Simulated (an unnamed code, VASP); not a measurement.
Two plane-wave programs on SrO

File POSCAR:

```
SrO
1.0
    0.0000000000      2.5798923265      2.5540934032
    2.5798923265      0.0000000000      2.5540934032
    2.5798923265      2.5798923265      0.0000000000
Sr O
1 1
Direct
    0.0000000000      0.0000000000      0.0000000000
    0.5000000000      0.5000000000      0.5000000000
```

File INCAR.step1:

```
ALGO     = Normal         # electronic algorithm
EDIFF    = 1E-5           # SCF threshold, eV
ENCUT    = 520            # plane-wave cutoff, eV
GGA      = PE             # functional
ISIF     = 2              # what is computed and relaxed
ISMEAR   = 0              # smearing method
LASPH    = True           # aspherical terms in the spheres
LCHARG   = False          # write CHGCAR
LREAL    = False          # projectors in reciprocal space
LWAVE    = True           # write WAVECAR
NBANDS   = 15             # bands
NELM     = 80             # most SCF steps
PREC     = Accurate       # precision mode
SIGMA    = 0.01           # smearing width, eV
```

Contents of INCAR.step2:

```
ALGO     = Normal         # electronic algorithm
EDIFF    = 1E-7           # SCF threshold, eV
ENCUT    = 520            # plane-wave cutoff, eV
GGA      = PE             # functional
HFSCREEN = 0.2079         # screening, 1/A
ISIF     = 2              # what is computed and relaxed
ISMEAR   = 0              # smearing method
ISTART   = 1            
LASPH    = True           # aspherical terms in the spheres
LCHARG   = False          # write CHGCAR
LHFCALC  = True           # exact exchange
LREAL    = False          # projectors in reciprocal space
LWAVE    = False          # write WAVECAR
NBANDS   = 15             # bands
NELM     = 80             # most SCF steps
PREC     = Accurate       # precision mode
PRECFOCK = Normal       
SIGMA    = 0.01           # smearing width, eV
```

KPOINTS

```
k-points
0
Gamma
  6 6 6
```

Input for the unnamed code:

```yaml
crystal:
  lattice:
    - [0.0, 2.5798923265, 2.5540934032]
    - [2.5798923265, 0.0, 2.5540934032]
    - [2.5798923265, 2.5798923265, 0.0]
  atoms:
    - { symbol: Sr, position: [0.0, 0.0, 0.0] }
    - { symbol: O, position: [0.5, 0.5, 0.5] }
kpoints:
  mp_grid: { grid: [6, 6, 6] }
  band_path:
    path:
      - [0.0, 0.0, 0.0]
      - [0.5, 0.0, 0.5]
      - [0.625, 0.25, 0.625]
      - [0.375, 0.375, 0.75]
      - [0.5, 0.5, 0.5]
      - [0.5, 0.25, 0.75]
    npoints: 1
hamiltonian:
  xc: hse06
scf:
  occupations: { method: fixed }
  n_extra_bands: 4
output:
  forces: true
  stress: true
  eigenvalues: true
```

Change from the starting cell: uniaxial_z strain -1.0%.

Alike in both runs: task single point; functional HSE06; k mesh 6 × 6 × 6; no spin polarisation.

|  | VASP | unnamed code |
| --- | --- | --- |
| version | VASP 6.6.1 | unnamed code |
| potentials or method | VASP PAW PBE potentials, release 64 (Sr_sv, O) | plane waves, PAW |
| plane-wave cutoff (eV) | 520 | 420 |
| occupations | gaussian, width 0.01 eV | fixed |
| valence electrons in the cell | 16 | 16 |

```csv
,VASP,unnamed code,unnamed code less VASP
gap on the k mesh at the Fermi level (eV),4.70,4.75,+0.052
pressure (GPa),1.2,0.6,-0.56
"traceless stress, the component that is largest in VASP (GPa)",0.93,0.88,-0.052
```

The unnamed code's warnings: stress exchange threshold loose, stress scf threshold loose.
